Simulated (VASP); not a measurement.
Fe:

```
Fe
1.0
    -1.38080    1.38080    1.38080
     1.38080   -1.38080    1.38080
     1.38080    1.38080   -1.38080
Fe
1
Direct
  0.00000 0.00000 0.00000
```

Base run:

* Program: VASP 6.6.1
* Functional: PBE
* Potentials or basis: VASP PAW PBE potentials, release 64 (Fe)
* Cutoff: 600 eV
* k mesh: 16 × 16 × 16
* Occupations: gaussian, width 0.1 eV
* Spin: no spin polarisation

Its results: band gap on the k mesh zero (bands 4 and 5 overlap by 2.03 eV); pressure -1.5 GPa.

**Question.** The run is repeated on the same cell with these changes: occupations from gaussian, width 0.1 eV to gaussian, width 0.2 eV. What comes out?

**Answer.** Band gap on the k mesh zero (bands 4 and 5 overlap by 2.03 eV); pressure -0.9 GPa.

Caveats: the run has no spin polarisation.

Time and hardware: of two timed runs behind this (PBE single point), the shorter took 12 s of wall time and the longer 13 s, on one MPI rank of Intel Xeon Platinum 8375C (Ice Lake). The hosts were shared, so the times are rough.
